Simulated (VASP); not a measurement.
# PbS (C2/m) in VASP: G0W0 quasiparticle levels with r2SCAN

Aim: the G0W0 quasiparticle levels of PbS with r2SCAN.

All numbers are computed with VASP 6.6.1; they aren't measurements. Logs are shortened: lines on timing, memory, paths and dates and some standing lists are left out, and cuts for length are marked.

## Step 1: The cell of the first run

The typed cell holds 4 atoms: a = 4.199 Å, b = 4.199 Å, c = 5.955 Å, α = 90.03°, β = 90.03°, γ = 90.00°.

## Step 2: G0W0 quasiparticle levels, r2SCAN

POSCAR

```
PbS
1.0
    2.9546857060     -2.9689146782      0.2885111679
    2.9546857060      2.9689146782      0.2885111679
   -0.5835654437      0.0000000000      5.9261898233
Pb S
2 2
Direct
    0.7499848511      0.7499848511      0.7500022177
    0.2500151489      0.2500151489      0.2499977823
    0.2500793338      0.2500793338      0.7500269652
    0.7499206662      0.7499206662      0.2499730348
```

INCAR.step1

```
ALGO     = Normal         # electronic algorithm
EDIFF    = 1E-8           # SCF threshold, eV
ENCUT    = 500            # plane-wave cutoff, eV
ISMEAR   = 0              # smearing method
LASPH    = True           # aspherical terms in the spheres
LCHARG   = False          # write CHGCAR
LMIXTAU  = True         
LREAL    = False          # projectors in reciprocal space
LWAVE    = True           # write WAVECAR
METAGGA  = R2SCAN         # meta-GGA
NELM     = 100            # most SCF steps
PREC     = Accurate       # precision mode
SIGMA    = 0.01           # smearing width, eV
```

INCAR.step2

```
ALGO     = Exact          # electronic algorithm
EDIFF    = 1E-8           # SCF threshold, eV
ENCUT    = 500            # plane-wave cutoff, eV
ISMEAR   = 0              # smearing method
ISTART   = 1            
LASPH    = True           # aspherical terms in the spheres
LCHARG   = False          # write CHGCAR
LMIXTAU  = True         
LOPTICS  = True           # frequency-dependent dielectric function
LREAL    = False          # projectors in reciprocal space
LWAVE    = True           # write WAVECAR
METAGGA  = R2SCAN         # meta-GGA
NBANDS   = 192            # bands
NELM     = 1              # most SCF steps
PREC     = Accurate       # precision mode
SIGMA    = 0.01           # smearing width, eV
```

INCAR.step3

```
ALGO     = EVGW0          # electronic algorithm
EDIFF    = 1E-8           # SCF threshold, eV
ENCUT    = 500            # plane-wave cutoff, eV
ENCUTGW  = 80.0           # cutoff of the response function
ISMEAR   = 0              # smearing method
ISTART   = 1            
LASPH    = True           # aspherical terms in the spheres
LCHARG   = False          # write CHGCAR
LMIXTAU  = True         
LREAL    = False          # projectors in reciprocal space
LWAVE    = False          # write WAVECAR
METAGGA  = R2SCAN         # meta-GGA
NBANDS   = 192            # bands
NBANDSGW = 30           
NELMGW   = 1            
NOMEGA   = 96             # frequency points
OMEGAMAX = 20           
PREC     = Accurate       # precision mode
PRECFOCK = Fast         
SIGMA    = 0.01           # smearing width, eV
```

KPOINTS

```
k-points
0
Gamma
  4 4 4
```

Potentials or basis: VASP PAW PBE potentials, release 64 (Pb_d_GW, S_GW).

On the command line:

```console
> cat potpaw_PBE.64/Pb_d_GW/POTCAR potpaw_PBE.64/S_GW/POTCAR > POTCAR
> cp INCAR.step1 INCAR
> mpirun -np 1 vasp_std > vasp.out
> cp INCAR.step2 INCAR
> mpirun -np 1 vasp_std > vasp.out
> cp INCAR.step3 INCAR
> mpirun -np 1 vasp_std > vasp.out
```

OUTCAR:

```text
EDIFF = 1E-8
   ENCUT = 500
   ENCUTGW = 80.0
   ISMEAR = 0
   ISTART = 1
   LASPH = True
   LREAL = False
   METAGGA = R2SCAN
   NELMGW = 1
   PREC = Accurate
   PRECFOCK = Fast

 ion  position               nearest neighbor table
   1  0.750  0.750  0.750-
   2  0.250  0.250  0.250-
   3  0.250  0.250  0.750-
   4  0.750  0.750  0.250-

  LATTYP: Found a base centered monoclinic cell.
 ALAT       =     5.9374763377
 B/A-ratio  =     1.0000594560
 C/A-ratio  =     1.0029266102
 COS(beta)  =    -0.0008191085

  Lattice vectors:

 A1 = (   2.9546857060,  -2.9689146782,   0.2885111679)
 A2 = (   2.9546857060,   2.9689146782,   0.2885111679)
 A3 = (  -0.5835654437,   0.0000000000,   5.9261898233)

Analysis of symmetry for initial positions (statically):
=====================================================================
 Subroutine PRICEL returns:
 Original cell was already a primitive cell.

 Routine SETGRP: Setting up the symmetry group for a
 base centered monoclinic supercell.

 Subroutine GETGRP returns: Found  4 space group operations
 (whereof  4 operations were pure point group operations)
 out of a pool of  4 trial point group operations.

The static configuration has the point symmetry C_2h.

Analysis of symmetry for dynamics (positions and initial velocities):
=====================================================================
 Subroutine PRICEL returns:
 Original cell was already a primitive cell.

 Routine SETGRP: Setting up the symmetry group for a
 base centered monoclinic supercell.

 Subroutine GETGRP returns: Found  4 space group operations
 (whereof  4 operations were pure point group operations)
 out of a pool of  4 trial point group operations.

The dynamic configuration has the point symmetry C_2h.

 Subroutine INISYM returns: Found  4 space group operations
 (whereof  4 operations are pure point group operations),
 and found     1 'primitive' translations

----------------------------------------------------------------------------------------

                                     Primitive cell

  volume of cell :     104.9713

  direct lattice vectors                    reciprocal lattice vectors
     2.954685706 -2.968914678  0.288511168     0.167611096 -0.168411711  0.016505047
[... 41 lines left out ...]
 ===========================================

 Found     24 irreducible k-points:

 Following reciprocal coordinates:
            Coordinates               Weight
  0.000000  0.000000  0.000000      1.000000
  0.250000  0.000000  0.000000      4.000000
  0.500000  0.000000  0.000000      2.000000
  0.250000  0.250000  0.000000      2.000000
  0.500000  0.250000  0.000000      4.000000
 -0.250000  0.250000  0.000000      2.000000
[... 16 lines left out ...]
 -0.250000  0.250000  0.500000      2.000000
  0.500000  0.500000  0.500000      1.000000
   k-points           NKPTS =     24   k-points in BZ     NKDIM =     64   number of bands    NBANDS=    192
   number of dos      NEDOS =    301   number of ions     NIONS =      4
   total plane-waves  NPLWV =  49152
   dimension x,y,z NGX =    32 NGY =   32 NGZ =   48
   dimension x,y,z NGXF=    64 NGYF=   64 NGZF=   96
   ions per type =               2   2
   NGX,Y,Z   is equivalent  to a cutoff of  12.67, 12.67, 13.40 a.u.
   NGXF,Y,Z  is equivalent  to a cutoff of  25.34, 25.34, 26.80 a.u.
 SYSTEM =  unknown system
   PREC   = accura    normal or accurate (medium, high low for compatibility)
   ISTART =      1    job   : 0-new  1-cont  2-samecut
   ICHARG =      0    charge: 1-file 2-atom 10-const
   ISPIN  =      1    spin polarized calculation?
   LNONCOLLINEAR =      F non collinear calculations
   LSORBIT =      F    spin-orbit coupling
   LASPH  =      T    aspherical Exc in radial PAW
   ENCUT  =  500.0 eV  36.75 Ry    6.06 a.u.   7.65  7.65 10.86*2*pi/ulx,y,z
   NELM   =     60;   NELMIN=  2; NELMDL=  0     # of ELM steps
   EDIFF  = 0.1E-07   stopping-criterion for ELM
   LREAL  =      F    real-space projection
   EDIFFG = 0.1E-06   stopping-criterion for IOM
   NSW    =      0    number of steps for IOM
   IBRION =     -1    ionic relax: 0-MD 1-quasi-New 2-CG
   NFREE  =      0    steps in history (QN), initial steepest desc. (CG)
   ISIF   =      0    stress and relaxation
   ISYM   =      3    0-nonsym 1-usesym 2-fastsym
   POTIM  = 0.5000    time-step for ionic-motion
   TEBEG  =    0.0;   TEEND  =   0.0 temperature during run
   PSTRESS=    0.0 pullay stress
   NELECT =      44.0000    total number of electrons
   NUPDOWN=      -1.0000    fix difference up-down
   EMIN   =  10.00;   EMAX   =-10.00  energy-range for DOS
   EFERMI =   0.00;   METHOD = LEGACY
   ISMEAR =     0;   SIGMA  =   0.01  broadening in eV -4-tet -1-fermi 0-gaus
   EFERMI_NEDOS =   21; number of points for ismear=-14 and -15
   IALGO  =     38    algorithm
   IMIX   =      4    mixing-type and parameters
     AMIX     =   0.40;   BMIX     =  1.00
     AMIX_MAG =   1.60;   BMIX_MAG =  1.00
  volume/ion in A,a.u.               =      26.24       177.10
  Fermi-wavevector in a.u.,A,eV,Ry     =   1.225187  2.315267 20.423462  1.501082
  Thomas-Fermi vector in A             =   2.360234
   LORBIT       =      0    0 simple, 1 ext, 2 COOP (PROOUT), +10 PAW based schemes
   METAGGA = R2SCAN    functional components
   LHFCALC =     T    Hartree Fock is set to
   PRECFOCK=fast      Normal, Fast or Accurate (Low or Medium for compatibility)
   ENCUT4O =  -1.0   cutoff for four orbital integrals eV
   NKREDX  =     1    reduce k-point grid by
   NKREDY  =     1    reduce k-point grid by
   NKREDZ  =     1    reduce k-point grid by
   AEXX    =    1.0000 exact exchange contribution
   HFSCREEN=    0.0000 screening length (either q_TF or 0.3 A-1)
   HFSCREENC=   0.0000 screening length for correlation (either q_TF or 0.3 A-1)
   ENCUTFOCK=  -1.0 apply spherical cutoff to Coloumb kernel
   IVDW    =     0    specifies the selected vdW correction
   LEPSILON=     F    determine dielectric tensor
   LRPA    =     F    only Hartree local field effects (RPA)
   LRPAFORCE           =     F    calculate RPA forces
   ENCUTGW             =  80.0    cutoff for response function in eV
   ENCUTGWSOFT         =  64.0    soft cutoff for Coulomb kernel in GW response function in eV
   ENCUTLF             =  -1.0    cutoff for local field effects
   NELMGW              =     1    number of iterations in solving QP/BSE equation
   NELMHF              =     1    number of iterations in the inner HF iteration
   NKREDLFX            =     1    NKREDLFY  =   1   NKREDLFZ  =   1
 non-spin polarized calculation
 Gauss-broadening in eV      SIGMA  =   0.01
  energy-cutoff  :      500.00
  volume of cell :      104.97
 maximum number of plane-waves:      2701
 NGX is ok and might be reduce to    32
   NGX = 15   NGY = 15   NGZ = 21
 maximum number of plane-waves:       184
 NGX is ok and might be reduce to    14

 QP shifts <psi_nk| G(iteration)W_0 |psi_nk>: iteration 1
 for sc-GW calculations column KS-energies equals QP-energies in previous step
 and V_xc(KS)=  KS-energies - (<T + V_ion + V_H > + <T+V_H+V_ion>^1  + <V_x>^1)

 k-point   1 :       0.0000    0.0000    0.0000
  band No.  KS-energies  QP-energies   sigma(KS)   V_xc(KS)     V^pw_x(r,r')   Z            occupation Imag(sigma)

      1    -138.6656    -160.2978     -28.6623       2.3824     -36.1663       0.6968       2.0000       0.1235
      2    -138.6656    -160.2978     -28.6623       2.3824     -36.1663       0.6968       2.0000       0.1235
      3     -13.9599     -20.1038     -19.6085     -10.8255     -25.1858       0.6995       2.0000       0.2841
      4     -13.8312     -20.4920     -20.0139     -10.6496     -25.2184       0.7113       2.0000       0.1618
      5     -13.8074     -20.5037     -20.0575     -10.6596     -25.2543       0.7125       2.0000       0.1589
      6     -13.8074     -20.5037     -20.0575     -10.6596     -25.2543       0.7125       2.0000       0.1589
[... 804 lines left out ...]
     29      12.1801      11.8025      -9.6714      -9.1735      -4.6446       0.7583       0.0000      -0.3164
     30      12.1801      11.8025      -9.6714      -9.1735      -4.6446       0.7583       0.0000      -0.3164
```

OUTCAR.step1:

```text
EDIFF = 1E-8
   ENCUT = 500
   ISMEAR = 0
   LASPH = True
   LREAL = False
[... 924 lines left out ...]
      3.99426      0.00000      4.87741         0.000061      0.000000      0.000093
      1.33154      0.00000      1.62580        -0.000061      0.000000     -0.000093
      1.04012      0.00000      4.58910        -0.000294      0.000000     -0.000024
      4.28568      0.00000      1.91411         0.000294      0.000000      0.000024
 -----------------------------------------------------------------------------------
    total drift:                                0.000000      0.000000     -0.000000

  FREE ENERGIE OF THE ION-ELECTRON SYSTEM (eV)
  ---------------------------------------------------
  free  energy   TOTEN  =      -130.7346719916 eV

  energy  without entropy=     -130.7346719916  energy(sigma->0) =     -130.73467199
```

It took 58 min on 1 thread of Intel Xeon 6975P-C (Granite Rapids), shared host; peak memory 3.6 GiB.

Results:

```
Quasiparticle gap                                   : 0.75 eV
Least direct quasiparticle gap                      : 0.75 eV
Band gap of the starting levels on the mesh         : 0.64 eV
Least direct gap of the starting levels on the mesh : 0.64 eV
```

Caveat: the k points lie up to 0.37 Å⁻¹ apart; bands, screening cutoff and mesh are small and nothing is extrapolated, so the quasiparticle values aren't converged; spin-orbit coupling is left out, which moves the levels of the heavy elements.
